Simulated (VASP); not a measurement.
# GaSb in VASP: a series of runs

The runs below take GaSb through single point, with PBE+D3(BJ).

All numbers are computed with VASP 6.6.1; they aren't measurements. Logs are shortened: lines on timing, memory, paths and dates and some standing lists are left out, and cuts for length are marked.

### 1 The cell of the first run

The cell holds a slab with vacuum, 4 atoms: a = 4.349 Å, b = 4.349 Å, c = 18.910 Å, α = 90.00°, β = 90.00°, γ = 120.00°.

### 2 Single point, PBE+D3(BJ) (layers slid over each other)

File INCAR:

```
SYSTEM = GaSb
ALGO     = Normal         ! electronic algorithm
DIPOL    = 0.5 0.5 0.392
EDIFF    = 1E-6           ! SCF threshold, eV
ENCUT    = 400            ! plane-wave cutoff, eV
GGA      = PE             ! functional
GGA_COMPAT= .False.      
IDIPOL   = 3            
ISIF     = 2              ! what is computed and relaxed
ISMEAR   = 0              ! smearing method
IVDW     = 12             ! dispersion correction
LASPH    = .True.         ! aspherical terms in the spheres
LCHARG   = .True.         ! write CHGCAR
LDIPOL   = .True.       
LELF     = .True.         ! ELF
LREAL    = .False.        ! projectors in reciprocal space
LVACPOTAV= .True.       
LVHAR    = .True.       
LWAVE    = .False.        ! write WAVECAR
NBANDS   = 26             ! bands
NELM     = 120            ! most SCF steps
NELMDL   = -8           
PREC     = Accurate       ! precision mode
SIGMA    = 0.05           ! smearing width, eV
```

File KPOINTS:

```
k-points
0
Gamma
  6 6 1
  0 0 0
```

File POSCAR:

```
GaSb
1.0
    4.3491655207      0.0000000000      0.0000000000
   -2.1745827604      3.7664878262      0.0000000000
    0.0000000000      0.0000000000     18.9102906451
Ga Sb
2 2
Direct
    0.3333333333      0.6666666667      0.2752546442
    0.2222222222      1.4444444444      0.5452211623
    0.6666666667      0.3333333333      0.2379656709
    0.5555555556      1.1111111111      0.5079321890
```

Potentials or basis: VASP PAW PBE potentials, release 64 (Ga_d, Sb).

Started as:

```
$ cat potpaw_PBE.64/Ga_d/POTCAR potpaw_PBE.64/Sb/POTCAR > POTCAR
$ mpirun -np 1 vasp_std > vasp.out
```

OUTCAR:

```text
SYSTEM = GaSb
   EDIFF = 1E-6
   ENCUT = 400
   GGA = PE
   ISIF = 2
   ISMEAR = 0
   IVDW = 12
   LASPH = .True.
   LREAL = .False.
   NELM = 120
   NELMDL = -8
   PREC = Accurate
 IVDW          = 12

 ion  position               nearest neighbor table
   1  0.333  0.667  0.275-   3 2.61   3 2.61   3 2.61
   2  0.222  0.444  0.545-   4 2.61   4 2.61   4 2.61
   3  0.667  0.333  0.238-   1 2.61   1 2.61   1 2.61
   4  0.556  0.111  0.508-   2 2.61   2 2.61   2 2.61

  LATTYP: Found a hexagonal cell.
 ALAT       =     4.3491655207
 C/A-ratio  =     4.3480273526

  Lattice vectors:

 A1 = (   4.3491655207,   0.0000000000,   0.0000000000)
 A2 = (  -2.1745827604,   3.7664878262,   0.0000000000)
 A3 = (   0.0000000000,   0.0000000000,  18.9102906451)

Analysis of symmetry for initial positions (statically):
=====================================================================
 Subroutine PRICEL returns:
 Original cell was already a primitive cell.

 Routine SETGRP: Setting up the symmetry group for a
 hexagonal supercell.

 Subroutine GETGRP returns: Found  2 space group operations
 (whereof  2 operations were pure point group operations)
 out of a pool of 24 trial point group operations.

The static configuration has the point symmetry C_1h.

Analysis of symmetry for dynamics (positions and initial velocities):
=====================================================================
 Subroutine PRICEL returns:
 Original cell was already a primitive cell.

 Routine SETGRP: Setting up the symmetry group for a
 hexagonal supercell.

 Subroutine GETGRP returns: Found  2 space group operations
 (whereof  2 operations were pure point group operations)
 out of a pool of 24 trial point group operations.

The dynamic configuration has the point symmetry C_1h.

 Subroutine INISYM returns: Found  2 space group operations
 (whereof  2 operations are pure point group operations),
 and found     1 'primitive' translations

----------------------------------------------------------------------------------------

                                     Primitive cell

  volume of cell :     309.7710

  direct lattice vectors                    reciprocal lattice vectors
     4.349165521  0.000000000  0.000000000     0.229929166  0.132749666  0.000000000
    -2.174582760  3.766487826  0.000000000     0.000000000  0.265499332  0.000000000
     0.000000000  0.000000000 18.910290645     0.000000000  0.000000000  0.052881260

  length of vectors
     4.349165521  4.349165521 18.910290645     0.265499332  0.265499332  0.052881260

  position of ions in fractional coordinates (direct lattice)
     0.333333333  0.666666667  0.275254644
     0.222222222  0.444444444  0.545221162
     0.666666667  0.333333333  0.237965671
     0.555555556  0.111111111  0.507932189

  ion indices of the primitive-cell ions
   primitive index   ion index
                 1           1
                 2           2
                 3           3
                 4           4

----------------------------------------------------------------------------------------

 KPOINTS: k-points

Automatic generation of k-mesh.
 Grid dimensions read from file:
 generate k-points for:    6    6    1

 Generating k-lattice:

  Cartesian coordinates                     Fractional coordinates (reciprocal lattice)
     0.038321528  0.022124944  0.000000000     0.166666667 -0.000000000  0.000000000
     0.000000000  0.044249889  0.000000000     0.000000000  0.166666667  0.000000000
     0.000000000  0.000000000  0.052881260     0.000000000  0.000000000  1.000000000

  Length of vectors
     0.044249889  0.044249889  0.052881260

  Shift w.r.t. Gamma in fractional coordinates (k-lattice)
     0.000000000  0.000000000  0.000000000

 Subroutine IBZKPT returns following result:
 ===========================================

 Found     13 irreducible k-points:

 Following reciprocal coordinates:
            Coordinates               Weight
  0.000000  0.000000  0.000000      1.000000
  0.166667 -0.000000  0.000000      4.000000
  0.000000  0.166667  0.000000      2.000000
  0.333333 -0.000000  0.000000      4.000000
  0.000000  0.333333  0.000000      2.000000
  0.500000 -0.000000  0.000000      2.000000
  0.000000  0.500000  0.000000      1.000000
  0.166667  0.166667  0.000000      4.000000
 -0.333333  0.166667  0.000000      2.000000
  0.333333  0.166667  0.000000      4.000000
 -0.166667  0.500000  0.000000      4.000000
  0.500000  0.333333  0.000000      4.000000
  0.333333  0.333333  0.000000      2.000000
   k-points           NKPTS =     13   k-points in BZ     NKDIM =     13   number of bands    NBANDS=     26
   number of dos      NEDOS =    301   number of ions     NIONS =      4
   total plane-waves  NPLWV =  98784
   dimension x,y,z NGX =    28 NGY =   28 NGZ =  126
   dimension x,y,z NGXF=    56 NGYF=   56 NGZF=  252
   ions per type =               2   2
   NGX,Y,Z   is equivalent  to a cutoff of  10.70, 10.70, 11.08 a.u.
   NGXF,Y,Z  is equivalent  to a cutoff of  21.41, 21.41, 22.15 a.u.
 SYSTEM =  GaSb
   PREC   = accura    normal or accurate (medium, high low for compatibility)
   ISTART =      0    job   : 0-new  1-cont  2-samecut
   ICHARG =      2    charge: 1-file 2-atom 10-const
   ISPIN  =      1    spin polarized calculation?
   LNONCOLLINEAR =      F non collinear calculations
   LSORBIT =      F    spin-orbit coupling
   LASPH  =      T    aspherical Exc in radial PAW
   ENCUT  =  400.0 eV  29.40 Ry    5.42 a.u.   7.09  7.09 30.84*2*pi/ulx,y,z
   NELM   =    120;   NELMIN=  2; NELMDL= -8     # of ELM steps
   EDIFF  = 0.1E-05   stopping-criterion for ELM
   LREAL  =      F    real-space projection
[... 7 lines left out ...]
   TEBEG  =    0.0;   TEEND  =   0.0 temperature during run
   PSTRESS=    0.0 pullay stress
   NELECT =      36.0000    total number of electrons
   NUPDOWN=      -1.0000    fix difference up-down
   EMIN   =  10.00;   EMAX   =-10.00  energy-range for DOS
   EFERMI =   0.00;   METHOD = LEGACY
   ISMEAR =     0;   SIGMA  =   0.05  broadening in eV -4-tet -1-fermi 0-gaus
   EFERMI_NEDOS =   21; number of points for ismear=-14 and -15
   IALGO  =     38    algorithm
   IMIX   =      4    mixing-type and parameters
     AMIX     =   0.40;   BMIX     =  1.00
     AMIX_MAG =   1.60;   BMIX_MAG =  1.00
  volume/ion in A,a.u.               =      77.44       522.61
  Fermi-wavevector in a.u.,A,eV,Ry     =   0.798906  1.509713  8.683919  0.638250
  Thomas-Fermi vector in A             =   1.905907
   LORBIT       =      0    0 simple, 1 ext, 2 COOP (PROOUT), +10 PAW based schemes
   GGA     = PE    functional components
   LHFCALC =     F    Hartree Fock is set to
   AEXX    =    0.0000 exact exchange contribution
   IVDW    =    12    specifies the selected vdW correction
   LEPSILON=     F    determine dielectric tensor
   LRPA    =     F    only Hartree local field effects (RPA)
 non-spin polarized calculation
 Gauss-broadening in eV      SIGMA  =   0.05
  energy-cutoff  :      400.00
  volume of cell :      309.77
 maximum number of plane-waves:      5661
   NGX = 15   NGY = 15   NGZ = 61

 number of electron      36.0000001 magnetization

 dipolmoment           0.000000      0.000000     -0.090899 electrons x Angstroem

 Free energy of the ion-electron system (eV)
  ---------------------------------------------------
  ext. energy  EPLUGINS =         0.00000000
  ---------------------------------------------------
  free energy    TOTEN  =       -13.17170147 eV

  energy without entropy =      -13.17170147  energy(sigma->0) =      -13.17170147

 E-fermi :  -1.0460     XC(G=0):  -4.3144

 val. band max:       -1.2470453369   @ k =   0.3333   0.3333   0.0000
 cond. band min:      -0.8496045059   @ k =   0.0000   0.0000   0.0000
 fundamental gap:      0.3974408310
 Fermi energy:        -1.0459694312

 k-point     1 :       0.0000    0.0000    0.0000
  band No.  band energies     occupation
      1     -16.3445      2.00000
      2     -16.2896      2.00000
      3     -16.2896      2.00000
      4     -16.2260      2.00000
      5     -16.2254      2.00000
      6     -15.8464      2.00000
[... 18 lines left out ...]
     25       2.9539      0.00000
     26       2.9570      0.00000

 k-point     2 :       0.1667   -0.0000    0.0000
  band No.  band energies     occupation
      1     -16.3400      2.00000
      2     -16.2935      2.00000
      3     -16.2897      2.00000
      4     -16.2283      2.00000
      5     -16.2213      2.00000
      6     -15.8420      2.00000
[... 18 lines left out ...]
     25       3.3285      0.00000
     26       3.3657      0.00000

 k-point     3 :       0.0000    0.1667    0.0000
  band No.  band energies     occupation
      1     -16.3401      2.00000
      2     -16.2935      2.00000
      3     -16.2897      2.00000
      4     -16.2278      2.00000
      5     -16.2217      2.00000
      6     -15.8420      2.00000
[... 18 lines left out ...]
     25       3.3242      0.00000
     26       3.3667      0.00000

 k-point     4 :       0.3333   -0.0000    0.0000
  band No.  band energies     occupation
      1     -16.3307      2.00000
      2     -16.3019      2.00000
      3     -16.2901      2.00000
      4     -16.2334      2.00000
      5     -16.2126      2.00000
      6     -15.8328      2.00000
[... 18 lines left out ...]
     25       4.5306      0.00000
     26       4.7785      0.00000

 k-point     5 :       0.0000    0.3333    0.0000
  band No.  band energies     occupation
      1     -16.3311      2.00000
      2     -16.3018      2.00000
      3     -16.2902      2.00000
      4     -16.2328      2.00000
      5     -16.2130      2.00000
      6     -15.8326      2.00000
[... 18 lines left out ...]
     25       4.5199      0.00000
     26       4.7613      0.00000

 k-point     6 :       0.5000   -0.0000    0.0000
  band No.  band energies     occupation
      1     -16.3254      2.00000
      2     -16.3067      2.00000
      3     -16.2903      2.00000
      4     -16.2359      2.00000
      5     -16.2082      2.00000
      6     -15.8275      2.00000
[... 18 lines left out ...]
     25       4.7933      0.00000
     26       5.0860      0.00000

 k-point     7 :       0.0000    0.5000    0.0000
  band No.  band energies     occupation
      1     -16.3261      2.00000
      2     -16.3063      2.00000
      3     -16.2904      2.00000
      4     -16.2352      2.00000
      5     -16.2085      2.00000
      6     -15.8273      2.00000
[... 18 lines left out ...]
     25       5.0426      0.00000
     26       5.2020      0.00000

 k-point     8 :       0.1667    0.1667    0.0000
  band No.  band energies     occupation
      1     -16.3330      2.00000
      2     -16.2994      2.00000
      3     -16.2904      2.00000
      4     -16.2314      2.00000
      5     -16.2155      2.00000
      6     -15.8348      2.00000
[... 18 lines left out ...]
     25       3.5905      0.00000
     26       4.1234      0.00000

 k-point     9 :      -0.3333    0.1667    0.0000
  band No.  band energies     occupation
      1     -16.3329      2.00000
      2     -16.2994      2.00000
      3     -16.2904      2.00000
      4     -16.2318      2.00000
      5     -16.2152      2.00000
      6     -15.8349      2.00000
[... 18 lines left out ...]
     25       3.6063      0.00000
     26       4.1478      0.00000

 k-point    10 :       0.3333    0.1667    0.0000
  band No.  band energies     occupation
      1     -16.3242      2.00000
      2     -16.3067      2.00000
      3     -16.2914      2.00000
      4     -16.2349      2.00000
      5     -16.2096      2.00000
      6     -15.8261      2.00000
[... 18 lines left out ...]
     25       4.2741      0.00000
     26       4.8671      0.00000

 k-point    11 :      -0.1667    0.5000    0.0000
  band No.  band energies     occupation
      1     -16.3245      2.00000
      2     -16.3065      2.00000
      3     -16.2914      2.00000
      4     -16.2346      2.00000
      5     -16.2097      2.00000
      6     -15.8260      2.00000
[... 18 lines left out ...]
     25       4.2417      0.00000
     26       4.9014      0.00000

 k-point    12 :       0.5000    0.3333    0.0000
  band No.  band energies     occupation
      1     -16.3240      2.00000
      2     -16.3067      2.00000
      3     -16.2914      2.00000
      4     -16.2351      2.00000
      5     -16.2095      2.00000
      6     -15.8262      2.00000
[... 18 lines left out ...]
     25       4.2765      0.00000
     26       4.9094      0.00000

 k-point    13 :       0.3333    0.3333    0.0000
  band No.  band energies     occupation
      1     -16.3173      2.00000
      2     -16.3119      2.00000
      3     -16.2926      2.00000
      4     -16.2353      2.00000
      5     -16.2088      2.00000
      6     -15.8193      2.00000
[... 18 lines left out ...]
     25       4.6266      0.00000
     26       4.9140      0.00000

------------------------ aborting loop because EDIFF is reached ----------------------------------------

 Edisp (eV)   -0.70115

 E8    (eV) :    -0.3353

  FORCE on cell =-STRESS in cart. coord.  units (eV):
  Direction    XX          YY          ZZ          XY          YZ          ZX
  --------------------------------------------------------------------------------------
  -------------------------------------------------------------------------------------
  Total      -0.14882    -0.16066    -0.54979     0.00000    -0.10561     0.00000
  in kB      -0.76972    -0.83093    -2.84359     0.00000    -0.54621     0.00000
  external pressure =       -1.48 kB  Pullay stress =        0.00 kB

 VOLUME and BASIS-vectors are now :
 -----------------------------------------------------------------------------
  energy-cutoff  :      400.00
  volume of cell :      309.77
      direct lattice vectors                 reciprocal lattice vectors
     4.349165521  0.000000000  0.000000000     0.229929166  0.132749666  0.000000000
    -2.174582760  3.766487826  0.000000000     0.000000000  0.265499332  0.000000000
     0.000000000  0.000000000 18.910290645     0.000000000  0.000000000  0.052881260

 POSITION                                       TOTAL-FORCE (eV/Angst)
 -----------------------------------------------------------------------------------
     -0.00000      2.51099      5.20515        -0.000000      0.000616      0.089140
     -0.00000      1.67399     10.31029        -0.000000      0.013660      0.013694
      2.17458      1.25550      4.50000        -0.000000      0.022125      0.007178
      2.17458      0.41850      9.60515         0.000000     -0.036400     -0.110012
 -----------------------------------------------------------------------------------
    total drift:                               -0.000002      0.000230      0.001003

  FREE ENERGIE OF THE ION-ELECTRON SYSTEM (eV)
  ---------------------------------------------------
  free  energy   TOTEN  =       -13.8728543102 eV

  energy  without entropy=      -13.8728543099  energy(sigma->0) =      -13.87285431

 vacuum level on the upper side and lower side of the slab         2.881         3.885
```

It took 1.7 min on 1 thread of Intel Xeon 8481C, shared host; peak memory 0.32 GiB.

Results:

* Free energy: -13.8729 eV
* Largest force: 0.116 eV/Å
* Band gap on the k mesh: 0.40 eV (least direct gap 0.41 eV)
* Dispersion energy per atom: -0.175 eV

Forces on the atoms (eV/Å):
```
Ga   0.000  0.001  0.089
Ga   0.000  0.014  0.014
Sb   0.000  0.022  0.007
Sb   0.000 -0.036 -0.110
```

Caveat: the cell differs from its parent crystal (layers slid over each other); semilocal functionals underestimate gaps, and a narrow one can read as zero; spin-orbit coupling is left out, which moves the levels of the heavy elements.

### 3 Single point, PBE+D3(BJ) (layers slid over each other)

File INCAR:

```
  PREC = Accurate
  ENCUT = 400
  EDIFF = 1E-6
  ISMEAR = 0
  SIGMA = 0.05
  LREAL = F
  LASPH = T
  NELM = 120
  ALGO = Normal
  ISIF = 2
  LWAVE = F
  LCHARG = F
  LDIPOL = T
  IDIPOL = 3
  DIPOL = 0.5 0.5 0.392
  GGA = PE
  IVDW = 12
  NBANDS = 26
  GGA_COMPAT = F
  NELMDL = -8
```

File KPOINTS:

```
Automatic mesh
0
Gamma
  6 6 1
```

File POSCAR:

```
GaSb
1.0
    4.3491655207      0.0000000000      0.0000000000
   -2.1745827604      3.7664878262      0.0000000000
    0.0000000000      0.0000000000     18.9102906451
Ga Sb
2 2
Direct
    0.3333333333      0.6666666667      0.2752546442
    0.4444444444      1.8888888889      0.5452211623
    0.6666666667      0.3333333333      0.2379656709
    0.7777777778      1.5555555556      0.5079321890
```

Potentials or basis: VASP PAW PBE potentials, release 64 (Ga_d, Sb).

Started as:

```
$ cat potpaw_PBE.64/Ga_d/POTCAR potpaw_PBE.64/Sb/POTCAR > POTCAR
$ mpirun -np 1 vasp_std > vasp.out
```

Run time: 2 min. Hardware: 1 thread of Intel Xeon 8481C, shared host; peak memory 0.32 GiB.

Results (log left out):

```
Free energy                : -13.8696 eV
Largest force              : 0.105 eV/Å
Band gap on the k mesh     : 0.42 eV (least direct gap 0.44 eV)
Dispersion energy per atom : -0.175 eV
```

Forces in eV/Å, atoms in the order of the input:
```
Ga   0.000  0.006  0.081
Ga   0.000 -0.006  0.015
Sb   0.000 -0.019  0.007
Sb   0.000  0.019 -0.103
```

Levels at points of the mesh, in eV from the valence-band top:
| k point | band 16 | band 17 | band 18 | band 19 | band 20 | band 21 |
| --- | --- | --- | --- | --- | --- | --- |
| (0.00, 0.00, 0.00) | -0.49 | -0.02 | -0.02 | 0.42 | 0.90 | 2.35 |
| (0.50, 0.00, 0.00) | -1.36 | -1.14 | -0.54 | 0.69 | 1.32 | 1.81 |
| (0.00, 0.50, 0.00) | -1.35 | -1.14 | -0.57 | 0.80 | 1.23 | 1.83 |

Caveat: the cell differs from its parent crystal (layers slid over each other); semilocal functionals underestimate gaps, and a narrow one can read as zero; spin-orbit coupling is left out, which moves the levels of the heavy elements.
